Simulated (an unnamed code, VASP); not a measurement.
# As: VASP beside the unnamed code

The input INCAR:

```
ALGO = Normal
EDIFF = 1E-7
EDIFFG = -0.04
ENCUT = 510
GGA = PE
GGA_COMPAT = False
IBRION = 2
ISIF = 3
ISMEAR = 0
LASPH = True
LCHARG = False
LREAL = False
LWAVE = False
NELM = 120
NELMIN = 4
NSW = 90
PREC = Accurate
SIGMA = 0.1
```

Contents of KPOINTS:

```
k-points
0
Gamma
  4 4 6
```

POSCAR

```
As
1.0
    5.2103367200      0.0000000000      0.0000000000
    0.0000000000      5.2103367200      0.0000000000
    0.0000000000      0.0000000000      3.1723584700
As
4
Direct
    0.7974080100      0.7974080100      0.0000000000
    0.2025919900      0.2025919900      0.0000000000
    0.7025919900      0.2974080100      0.5000000000
    0.2974080100      0.7025919900      0.5000000000
```

Input for the unnamed code:

```yaml
crystal:
  lattice:
    - [5.21033672, 0.0, 0.0]
    - [0.0, 5.21033672, 0.0]
    - [0.0, 0.0, 3.17235847]
  atoms:
    - { symbol: As, position: [0.79740801, 0.79740801, 0.0] }
    - { symbol: As, position: [0.20259199, 0.20259199, 0.0] }
    - { symbol: As, position: [0.70259199, 0.29740801, 0.5] }
    - { symbol: As, position: [0.29740801, 0.70259199, 0.5] }
basis:
  ecutwfc: 420
kpoints:
  mp_grid: { grid: [4, 4, 6] }
hamiltonian:
  xc: pbe
scf:
  occupations: { method: gaussian, width: 0.1 }
  lower_state_search: "off"
output:
  forces: true
  stress: true
  eigenvalues: true
relax:
  adjacent_minimum: "off"
  f_tol: 0.04
  max_steps: 70
  cell: { stress_tol: 0.4 }
```

Alike in both runs: task relaxation of cell and atoms; functional PBE; k mesh 4 × 4 × 6; occupations gaussian, width 0.1 eV; no spin polarisation.

|  | VASP | unnamed code |
| --- | --- | --- |
| version | VASP 6.6.1 | unnamed code |
| potentials or method | VASP PAW PBE potentials, release 64 (As_d) | scalar-relativistic, plane waves, PAW |
| plane-wave cutoff (eV) | 510 | 420 |
| valence electrons in the cell | 60 | 60 |

```csv
,VASP,unnamed code,unnamed code less VASP
"gap on the k mesh at the Fermi level, each at its own relaxed structure (eV)",none,none,-
relaxed volume (Å³/atom),19.39,19.37,-0.024
relaxed length of the cell vector where the two differ most in proportion (Å),2.936,2.999,+0.0630
```

A gap of «none» marks a metal or a gap that the smearing closes.

Run times:

|  | VASP | unnamed code |
| --- | --- | --- |
| wall time | not given | 38 s |
| run on | 1 core | 1 thread |
| processor | Intel Xeon Platinum 8488C (Sapphire Rapids) | Arm Neoverse N1 |
| launch command | `mpirun -np 1 vasp_std > vasp.out` | `dft run input.yaml --threads 1 --pin off --max-ram 2560MiB --backend cpu --events-out ev --progress --plain --runs-dir out` |

Each run was timed once on a shared host, so it is rough. The unnamed code's time covers its whole relaxation, of 5 steps. The unnamed code was a development build. These times show the scale of the cost.
